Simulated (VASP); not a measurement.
## Si: single point with LDA

Si:

```
Si
1.0
     0.00000   -2.70080   -2.70080
     0.00000    2.70080   -2.70080
     5.14934    0.00000    0.00000
Si
4
Direct
  0.50000 0.50000 0.97556
  0.00000 0.00000 0.52444
  0.00000 0.50000 0.25000
  0.50000 0.00000 0.75000
```

This cell differs from its parent crystal: atoms displaced along a vibrational mode, the cell strained.

```json
{
 "Program": "VASP 6.6.1",
 "Task": "single point",
 "Functional": "LDA",
 "Potentials or basis": "VASP PAW LDA potentials, release 64 (Si)",
 "Cutoff": "520 eV",
 "k mesh": "10 × 10 × 6",
 "Occupations": "gaussian, width 0.05 eV",
 "Spin": "no spin polarisation"
}
```

| Property | Result |
| --- | --- |
| Pressure | 5.8 GPa |
| Largest force | 2.234 eV/Å |
| Band gap on the k mesh | 0.07 eV (least direct gap 0.21 eV) |

Forces in eV/Å, atoms in the order of the input:
```
Si   2.234  0.000  0.000
Si  -2.234  0.000  0.000
Si   0.000  0.000  0.000
Si   0.000  0.000  0.000
```

Stress tensor (GPa, compression positive):
```
6.97 0.00 0.00
0.00 5.20 0.00
0.00 0.00 5.20
```

Levels at points of the mesh, in eV from the valence-band top:
```csv
k point,band 6,band 7,band 8,band 9,band 10,band 11
"(0.00, 0.00, 0.00)",-0.19,0.00,0.00,0.21,0.58,2.60
"(0.50, 0.00, 0.00)",-3.55,-2.12,-1.22,1.71,2.44,4.74
"(0.50, 0.50, 0.00)",-2.82,-2.82,-2.66,0.07,0.65,0.65
"(0.00, 0.00, 0.50)",-2.73,-1.66,-1.66,0.47,0.86,3.05
"(0.50, 0.00, 0.50)",-1.03,-0.98,-0.90,1.43,1.62,2.78
"(0.50, 0.50, 0.50)",-4.11,-4.11,-4.04,4.26,4.65,4.65
```

Wall time 38 s on 1 thread of AMD EPYC 9R45 96-Core Processor (Zen 5), with other jobs on the host, peak memory 0.16 GiB.

Caveat: the cell differs from its parent crystal (atoms displaced along a vibrational mode, the cell strained); the cell stands under pressure; forces of over 1 eV/Å act on the atoms, so gaps and moduli don't describe the material at rest. A k mesh can miss the band edges.
